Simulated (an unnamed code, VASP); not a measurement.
## Two plane-wave programs on Ni

INCAR

```
SYSTEM = Ni
  PREC = Accurate
  ENCUT = 600
  EDIFF = 1E-6
  ISMEAR = 1
  SIGMA = 0.1
  LREAL = .FALSE.
  LASPH = .TRUE.
  NELM = 150
  ALGO = Normal
  ISIF = 3
  LWAVE = .FALSE.
  LCHARG = .FALSE.
  ISPIN = 2
  MAGMOM = 0.65
  LORBIT = 11
  LMAXMIX = 4
  GGA = PE
  IBRION = 2
  NSW = 80
  EDIFFG = -0.005
```

Contents of KPOINTS:

```
Automatic mesh
0
G
  24 24 24
  0 0 0
```

File POSCAR:

```
Ni
1.0
    0.0000000000      1.7600000000      1.7600000000
    1.7600000000      0.0000000000      1.7600000000
    1.7600000000      1.7600000000      0.0000000000
Ni
1
Direct
    0.0000000000      0.0000000000      0.0000000000
```

Input for the unnamed code:

```yaml
crystal:
  lattice:
    - [0.0, 1.76, 1.76]
    - [1.76, 0.0, 1.76]
    - [1.76, 1.76, 0.0]
  atoms:
    - { symbol: Ni, position: [0.0, 0.0, 0.0], spin: 0.65 }
magnetization:
  spin_polarized: true
scf:
  occupations: { method: methfessel_paxton, width: 0.1 }
output:
  forces: true
  stress: true
  eigenvalues: true
  populations: true
hamiltonian:
  xc: pbe
kpoints:
  mp_grid: { grid: [24, 24, 24] }
relax:
  f_tol: 0.005
  adjacent_minimum: "off"
  cell: { stress_tol: 0.02 }
```

Alike in both runs: task relaxation of cell and atoms; functional PBE; k mesh 24 × 24 × 24; occupations methfessel-paxton of order 1, width 0.1 eV; collinear spin.

```csv
,VASP,unnamed code
version,VASP 6.6.1,unnamed code
potentials or method,"VASP PAW PBE potentials, release 64 (Ni)","scalar-relativistic, plane waves, PAW"
plane-wave cutoff (eV),600,420
valence electrons in the cell,10,18
```

|  | VASP | unnamed code | unnamed code less VASP |
| --- | --- | --- | --- |
| gap on the k mesh at the Fermi level, each at its own relaxed structure (eV) | none | none | - |
| net moment per atom (μB) | 0.65 | 0.66 | +0.014 |
| size of the moment on the site where the two differ most (μB) | 0.66 | 0.70 | +0.041 |
| relaxed volume (Å³/atom) | 10.88 | 10.89 | +0.010 |
| relaxed length of the cell vector where the two differ most in proportion (Å) | 2.488 | 2.488 | +0.0008 |

Site moments also hang on the region over which each program counts them. A gap of «none» marks a metal or a gap that the smearing closes. VASP's potentials hold 10 valence electrons a cell and the unnamed code's 18, so a difference there can come from the potentials and not from the codes.

How long it took:

|  | unnamed code | VASP |
| --- | --- | --- |
| wall time | 5.6 s | not given |
| run on | 8 threads | 1 core |
| processor | Intel Xeon Platinum 8488C (Sapphire Rapids) | AMD EPYC 9R45 (Zen 5) |
| launch command | `dft run input.yaml --threads 8 --pin off --max-ram 24576MiB --backend cpu --events-out ev --progress --plain --runs-dir out` | `mpirun -np 1 vasp_std > vasp.out` |

Each run was timed once on a shared host, so it is rough. The unnamed code's time covers its whole relaxation, of 4 steps. The unnamed code was a development build.
